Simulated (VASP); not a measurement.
Input of a VASP 6.6.1 run:

Contents of POSCAR:

```
RbBr
1.0
    5.8709100000      0.0000000000      0.0000000000
   -2.9354550000      5.0843580000      0.0000000000
    0.0000000000      0.0000000000      6.8479040000
Rb Br
2 2
Direct
    0.3315788629      0.6732413414     -0.0686290287
    0.6718871320      0.3378133483      0.4498480119
    0.3354899271      0.6570733217      0.4290488009
    0.6655610175      0.3270930174      0.9381083613
```

Contents of INCAR.step1:

```
ALGO = Normal ; EDIFF = 1E-4
ENCUT = 520 ; GGA = PE
ISMEAR = -1 ; LASPH = True
LCHARG = False ; LREAL = False
LWAVE = True ; NBANDS = 24
NELM = 100 ; PREC = Accurate
SIGMA = 0.026
```

The input INCAR.step2:

```
ALGO = Normal ; EDIFF = 1E-6
ENCUT = 520 ; ISIF = 2
ISMEAR = -1 ; ISTART = 1
LASPH = True ; LCHARG = True
LELF = True ; LMIXTAU = True
LREAL = False ; LVHAR = True
LWAVE = False ; METAGGA = R2SCAN
NBANDS = 24 ; NELM = 100
PREC = Accurate ; SIGMA = 0.026
```

KPOINTS

```
k-points
0
Gamma
  6 6 2
```

Potentials or basis: VASP PAW PBE potentials, release 64 (Rb_sv, Br).

Command:

```sh
$ cat potpaw_PBE.64/Rb_sv/POTCAR potpaw_PBE.64/Br/POTCAR > POTCAR
$ cp INCAR.step1 INCAR
$ mpirun -np 1 vasp_std > vasp.out
$ cp INCAR.step2 INCAR
$ mpirun -np 1 vasp_std > vasp.out
```

Question: Predict the largest force.

Answer: 0.185 eV/Å.

Question: What does it give for the band gap on the k mesh?

Answer: 4.66 eV.

Question: Estimate the pressure.

Answer: 0.2 GPa.

Forces in eV/Å, atoms in the order of the input:
```
Rb   0.052 -0.091  0.031
Rb   0.029 -0.082 -0.163
Br  -0.040  0.087  0.056
Br  -0.040  0.086  0.077
```

Caveat: the k points lie up to 0.46 Å⁻¹ apart; the atoms stand as in a frame of molecular dynamics; the structure was generated, so it needn't be the stable form of RbBr; the PAW data sets were made with another functional, which shifts forces and pressure a little. A k mesh can miss the band edges.

Time and hardware: the r2SCAN single point behind this (4 atoms in its input) needed 7.8 min (wall time) on one MPI rank of Intel Xeon Platinum 8559C (Emerald Rapids). The host was shared with other jobs.
